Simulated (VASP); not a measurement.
Wanted: the native input for a VASP 6.6.1 run.

```yaml
Task: single point
Functional: PBE
Potentials_or_basis: VASP PAW PBE potentials, release 64 (Y_sv, Al, Se)
Cutoff: 500 eV
k_mesh: 6 × 6 × 2
Occupations: gaussian, width 0.1 eV
Spin: no spin polarisation
Dipole_correction: no
Further_INCAR_settings: ALGO = Normal; EDIFF = 1e-06; NBANDS = 24
```

The structure of YAlSe3 lies in POSCAR:

```
YAlSe3
1.0
    3.7317021257      0.0000000000      0.0000000000
    0.0000000000      3.7317021257      0.0000000000
    0.0000000000      0.0000000000     10.0618706904
Y Al Se
1 1 3
Direct
    0.5000000000      0.5000000000      0.0000000000
    0.5000000000      0.5000000000      0.5000000000
    0.5000000000      0.5000000000      0.2566703302
    0.5000000000      0.5000000000      0.7433296698
    0.0000000000      0.0000000000      0.5000000000
```

The cell was generated, and may not be a known phase.

The input as run:

INCAR

```
  PREC = Accurate
  ENCUT = 500
  EDIFF = 1E-6
  ISMEAR = 0
  SIGMA = 0.1
  LREAL = F
  LASPH = T
  NELM = 120
  ALGO = Normal
  ISIF = 2
  LWAVE = F
  LCHARG = F
  GGA = PE
  NBANDS = 24
  GGA_COMPAT = F
```

KPOINTS

```
Automatic mesh
0
Gamma
  6 6 2
```

Potentials or basis: VASP PAW PBE potentials, release 64 (Y_sv, Al, Se).

Run with:

```console
$ cat potpaw_PBE.64/Y_sv/POTCAR potpaw_PBE.64/Al/POTCAR potpaw_PBE.64/Se/POTCAR > POTCAR
$ mpirun -np 1 vasp_std > vasp.out
```

Results of the run:

```
Pressure               : 0.0 GPa
Largest force          : 0.023 eV/Å
Band gap on the k mesh : zero (bands 16 and 17 overlap by 0.51 eV)
```

Run time: 110 s on 1 thread of Oxide Virtual Turin-like Processor, on a shared host, peak memory 0.25 GiB.
